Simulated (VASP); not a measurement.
# CaO (Fm-3m) in VASP: relaxation of volume and atoms at fixed shape with LDA

Aim: the relaxation of volume and atoms at fixed shape of CaO with LDA.

All numbers are computed with VASP 6.6.1; they aren't measurements. Logs are shortened: lines on timing, memory, paths and dates and some standing lists are left out, and cuts for length are marked.

## 1. The cell of the first run

The structure is cubic, space group Fm-3m (No. 225). Conventional cell: a = 4.813 Å, b = 4.813 Å, c = 4.813 Å, α = 90.00°, β = 90.00°, γ = 90.00°. Ca (site symmetry m-3m) has 6 O at 2.41 Å within 3.2 Å. Within 3.2 Å of O (site symmetry m-3m) lie 6 Ca at 2.41 Å.

## 2. Relaxation of volume and atoms at fixed shape, LDA

File INCAR:

```
PREC = Accurate
ENCUT = 600
EDIFF = 1E-7
ISMEAR = 0
SIGMA = 0.01
LREAL = False
LASPH = True
NELM = 120
ALGO = Normal
ISIF = 8
LWAVE = False
LCHARG = False
IBRION = 2
NSW = 50
EDIFFG = -0.03
GGA_COMPAT = False
NELMIN = 4
```

File KPOINTS:

```
Automatic mesh
0
Gamma
  8 8 8
```

File POSCAR:

```
CaO
1.0
    0.0000000000      2.4065000000      2.4065000000
    2.4065000000      0.0000000000      2.4065000000
    2.4065000000      2.4065000000      0.0000000000
Ca O
1 1
Direct
    0.0000000000      0.0000000000      0.0000000000
    0.5000000000      0.5000000000      0.5000000000
```

Potentials or basis: VASP PAW LDA potentials, release 64 (Ca_sv, O).

Command:

```bash
cat potpaw_LDA.64/Ca_sv/POTCAR potpaw_LDA.64/O/POTCAR > POTCAR
mpirun -np 1 vasp_std > vasp.out
```

OUTCAR:

```text
PREC = Accurate
   ENCUT = 600
   EDIFF = 1E-7
   ISMEAR = 0
   LREAL = False
   LASPH = True
   NELM = 120
   ISIF = 8
   IBRION = 2
   NSW = 50
   EDIFFG = -0.03
   NELMIN = 4

 ion  position               nearest neighbor table
   1  0.000  0.000  0.000-   2 2.41   2 2.41   2 2.41   2 2.41   2 2.41   2 2.41
   2  0.500  0.500  0.500-   1 2.41   1 2.41   1 2.41   1 2.41   1 2.41   1 2.41

  LATTYP: Found a face centered cubic cell.
 ALAT       =     4.8130000000

  Lattice vectors:

 A1 = (   0.0000000000,   2.4065000000,   2.4065000000)
 A2 = (   2.4065000000,   0.0000000000,   2.4065000000)
 A3 = (   2.4065000000,   2.4065000000,   0.0000000000)

Analysis of symmetry for initial positions (statically):
=====================================================================
 Subroutine PRICEL returns:
 Original cell was already a primitive cell.

 Routine SETGRP: Setting up the symmetry group for a
 face centered cubic supercell.

 Subroutine GETGRP returns: Found 48 space group operations
 (whereof 48 operations were pure point group operations)
 out of a pool of 48 trial point group operations.

The static configuration has the point symmetry O_h .

Analysis of symmetry for dynamics (positions and initial velocities):
=====================================================================
 Subroutine PRICEL returns:
 Original cell was already a primitive cell.

 Routine SETGRP: Setting up the symmetry group for a
 face centered cubic supercell.

 Subroutine GETGRP returns: Found 48 space group operations
 (whereof 48 operations were pure point group operations)
 out of a pool of 48 trial point group operations.

The dynamic configuration has the point symmetry O_h .

 Subroutine INISYM returns: Found 48 space group operations
 (whereof 48 operations are pure point group operations),
 and found     1 'primitive' translations

----------------------------------------------------------------------------------------

                                     Primitive cell

  volume of cell :      27.8732

  direct lattice vectors                    reciprocal lattice vectors
     0.000000000  2.406500000  2.406500000    -0.207770621  0.207770621  0.207770621
     2.406500000  0.000000000  2.406500000     0.207770621 -0.207770621  0.207770621
     2.406500000  2.406500000  0.000000000     0.207770621  0.207770621 -0.207770621

  length of vectors
     3.403304938  3.403304938  3.403304938     0.359869272  0.359869272  0.359869272

  position of ions in fractional coordinates (direct lattice)
     0.000000000  0.000000000  0.000000000
     0.500000000  0.500000000  0.500000000

  ion indices of the primitive-cell ions
   primitive index   ion index
                 1           1
                 2           2

----------------------------------------------------------------------------------------

 KPOINTS: Automatic mesh

Automatic generation of k-mesh.
 Grid dimensions read from file:
 generate k-points for:    8    8    8

 Generating k-lattice:

  Cartesian coordinates                     Fractional coordinates (reciprocal lattice)
    -0.025971328  0.025971328  0.025971328     0.125000000  0.000000000  0.000000000
     0.025971328 -0.025971328  0.025971328     0.000000000  0.125000000  0.000000000
     0.025971328  0.025971328 -0.025971328     0.000000000  0.000000000  0.125000000

  Length of vectors
     0.044983659  0.044983659  0.044983659

  Shift w.r.t. Gamma in fractional coordinates (k-lattice)
     0.000000000  0.000000000  0.000000000

 Subroutine IBZKPT returns following result:
 ===========================================

 Found     29 irreducible k-points:

 Following reciprocal coordinates:
            Coordinates               Weight
  0.000000  0.000000  0.000000      1.000000
  0.125000  0.000000  0.000000      8.000000
  0.250000  0.000000  0.000000      8.000000
  0.375000  0.000000  0.000000      8.000000
  0.500000  0.000000  0.000000      4.000000
  0.125000  0.125000  0.000000      6.000000
[... 16 lines left out ...]
  0.500000  0.250000  0.125000     48.000000
 -0.375000  0.250000  0.125000     24.000000
 [... further k-points ...]
   k-points           NKPTS =     29   k-points in BZ     NKDIM =     29   number of bands    NBANDS=     12
   number of dos      NEDOS =    301   number of ions     NIONS =      2
   total plane-waves  NPLWV =  21952
   dimension x,y,z NGX =    28 NGY =   28 NGZ =   28
   dimension x,y,z NGXF=    56 NGYF=   56 NGZF=   56
   ions per type =               1   1
   NGX,Y,Z   is equivalent  to a cutoff of  13.68, 13.68, 13.68 a.u.
   NGXF,Y,Z  is equivalent  to a cutoff of  27.36, 27.36, 27.36 a.u.
 SYSTEM =  unknown system
   PREC   = accura    normal or accurate (medium, high low for compatibility)
   ISTART =      0    job   : 0-new  1-cont  2-samecut
   ICHARG =      2    charge: 1-file 2-atom 10-const
   ISPIN  =      1    spin polarized calculation?
   LNONCOLLINEAR =      F non collinear calculations
   LSORBIT =      F    spin-orbit coupling
   LASPH  =      T    aspherical Exc in radial PAW
   ENCUT  =  600.0 eV  44.10 Ry    6.64 a.u.   6.80  6.80  6.80*2*pi/ulx,y,z
   NELM   =    120;   NELMIN=  4; NELMDL= -5     # of ELM steps
   EDIFF  = 0.1E-06   stopping-criterion for ELM
   LREAL  =      F    real-space projection
   EDIFFG = -.3E-01   stopping-criterion for IOM
   NSW    =     50    number of steps for IOM
   IBRION =      2    ionic relax: 0-MD 1-quasi-New 2-CG
   NFREE  =      1    steps in history (QN), initial steepest desc. (CG)
   ISIF   =      8    stress and relaxation
   ISYM   =      2    0-nonsym 1-usesym 2-fastsym
   POTIM  = 0.5000    time-step for ionic-motion
   TEBEG  =    0.0;   TEEND  =   0.0 temperature during run
   PSTRESS=    0.0 pullay stress
   NELECT =      16.0000    total number of electrons
   NUPDOWN=      -1.0000    fix difference up-down
   EMIN   =  10.00;   EMAX   =-10.00  energy-range for DOS
   EFERMI =   0.00;   METHOD = LEGACY
   ISMEAR =     0;   SIGMA  =   0.01  broadening in eV -4-tet -1-fermi 0-gaus
   EFERMI_NEDOS =   21; number of points for ismear=-14 and -15
   IALGO  =     38    algorithm
   IMIX   =      4    mixing-type and parameters
     AMIX     =   0.40;   BMIX     =  1.00
     AMIX_MAG =   1.60;   BMIX_MAG =  1.00
  volume/ion in A,a.u.               =      13.94        94.05
  Fermi-wavevector in a.u.,A,eV,Ry     =   1.360564  2.571093 25.186211  1.851134
  Thomas-Fermi vector in A             =   2.487215
   LORBIT       =      0    0 simple, 1 ext, 2 COOP (PROOUT), +10 PAW based schemes
   GGA     = CA    functional components
   LHFCALC =     F    Hartree Fock is set to
   AEXX    =    0.0000 exact exchange contribution
   IVDW    =     0    specifies the selected vdW correction
   LEPSILON=     F    determine dielectric tensor
   LRPA    =     F    only Hartree local field effects (RPA)
 conjugate gradient relaxation of ions
 non-spin polarized calculation
 Gauss-broadening in eV      SIGMA  =   0.01
  energy-cutoff  :      600.00
  volume of cell :       27.87
 maximum number of plane-waves:       950
   NGX = 13   NGY = 13   NGZ = 13

--------------------------------------- Ionic step        1  -------------------------------------------

 number of electron      15.9999997 magnetization

 Free energy of the ion-electron system (eV)
  ---------------------------------------------------
  ext. energy  EPLUGINS =         0.00000000
  ---------------------------------------------------
  free energy    TOTEN  =       -14.19039831 eV

  energy without entropy =      -14.19039831  energy(sigma->0) =      -14.19039831

------------------------ aborting loop because EDIFF is reached ----------------------------------------

  FORCE on cell =-STRESS in cart. coord.  units (eV):
  Direction    XX          YY          ZZ          XY          YZ          ZX
  --------------------------------------------------------------------------------------
  -------------------------------------------------------------------------------------
  Total       -1.1760627     -1.1760627     -1.1760627      0.0000000      0.0000000     -0.0000000
  in kB      -67.6010553    -67.6010553    -67.6010553      0.0000000      0.0000000     -0.0000000
  external PRESSURE =     -67.6010553 kB  Pullay stress =       0.0000000 kB
[... 57 lines left out ...]
  energy  without entropy=      -14.2192463695  energy(sigma->0) =      -14.21924637

--------------------------------------- Ionic step        3  -------------------------------------------

 number of electron      15.9999998 magnetization

 Free energy of the ion-electron system (eV)
  ---------------------------------------------------
  ext. energy  EPLUGINS =         0.00000000
  ---------------------------------------------------
  free energy    TOTEN  =       -14.22666219 eV

  energy without entropy =      -14.22666219  energy(sigma->0) =      -14.22666219

 E-fermi :   2.4782     XC(G=0): -11.3069

 val. band max:        2.3464252371   @ k =   0.0000   0.0000   0.0000
 cond. band min:       5.7718728646   @ k =   0.5000   0.5000   0.0000
 fundamental gap:      3.4254476275
 Fermi energy:         2.4782014748

 k-point     1 :       0.0000    0.0000    0.0000
  band No.  band energies     occupation
      1     -34.4985      2.00000
      2     -15.4972      2.00000
      3     -15.4972      2.00000
      4     -15.4972      2.00000
      5     -12.9713      2.00000
      6       2.3464      2.00000
      7       2.3464      2.00000
      8       2.3464      2.00000
      9       7.3773      0.00000
     10       8.5828      0.00000
     11       8.5828      0.00000
     12       8.5828      0.00000
[... 331 lines left out ...]
 k-point    24 :      -0.3750    0.2500    0.1250
  band No.  band energies     occupation
      1     -34.3332      2.00000
      2     -16.6561      2.00000
      3     -15.8039      2.00000
      4     -15.6569      2.00000
      5     -11.8232      2.00000
      6       0.1542      2.00000
      7       1.1421      2.00000
      8       1.1864      2.00000
      9       9.2042      0.00000
     10       9.2743      0.00000
     11      11.3949      0.00000
     12      11.6895      0.00000

 [... further k-points ...]

------------------------ aborting loop because EDIFF is reached ----------------------------------------

  FORCE on cell =-STRESS in cart. coord.  units (eV):
  Direction    XX          YY          ZZ          XY          YZ          ZX
  --------------------------------------------------------------------------------------
  -------------------------------------------------------------------------------------
  Total        0.0002482      0.0002482      0.0002482      0.0000000      0.0000000      0.0000000
  in kB        0.0151489      0.0151489      0.0151489      0.0000000      0.0000000      0.0000000
  external PRESSURE =       0.0151489 kB  Pullay stress =       0.0000000 kB
[... 17 lines left out ...]
  FREE ENERGIE OF THE ION-ELECTRON SYSTEM (eV)
  ---------------------------------------------------
  free  energy   TOTEN  =       -14.2266621868 eV

  energy  without entropy=      -14.2266621868  energy(sigma->0) =      -14.22666219

 reached required accuracy - stopping structural energy minimisation
```

It took 22 s on 1 thread of Intel Xeon 8481C, shared host; peak memory 0.16 GiB.

What came out:

- Free energy: -14.2267 eV
- Relaxed volume: 13.12 Å³/atom
- Relaxed cell: a = 3.336 Å, b = 3.336 Å, c = 3.336 Å, α = 60.00°, β = 60.00°, γ = 60.00°
- Space group after relaxing (to 0.1 Å): Fm-3m (No. 225)
- Energy gained by relaxing: 18.1 meV/atom
- Ionic steps: 3
- Pressure after relaxing: 0.0 GPa
- Band gap on the k mesh: 3.43 eV (least direct gap 3.79 eV)

Step by step:
| step | energy change (eV) | largest force (eV/Å) | pressure (GPa) | volume (Å³) |
| --- | --- | --- | --- | --- |
| 1 | 0.0000 | 0.0000 | -6.76 | 27.87 |
| 2 | -0.0288 | 0.0000 | 3.58 | 25.57 |
| 3 | -0.0363 | 0.0000 | 0.00 | 26.25 |

Final structure:
```
CELL_PARAMETERS angstrom
0.00000 2.35875 2.35875
2.35875 0.00000 2.35875
2.35875 2.35875 0.00000
ATOMIC_POSITIONS crystal
Ca 0.00000 0.00000 0.00000
O 0.50000 0.50000 0.50000
```

A k mesh can miss the band edges. LDA gaps usually lie below the measured ones, often by a third to a half.
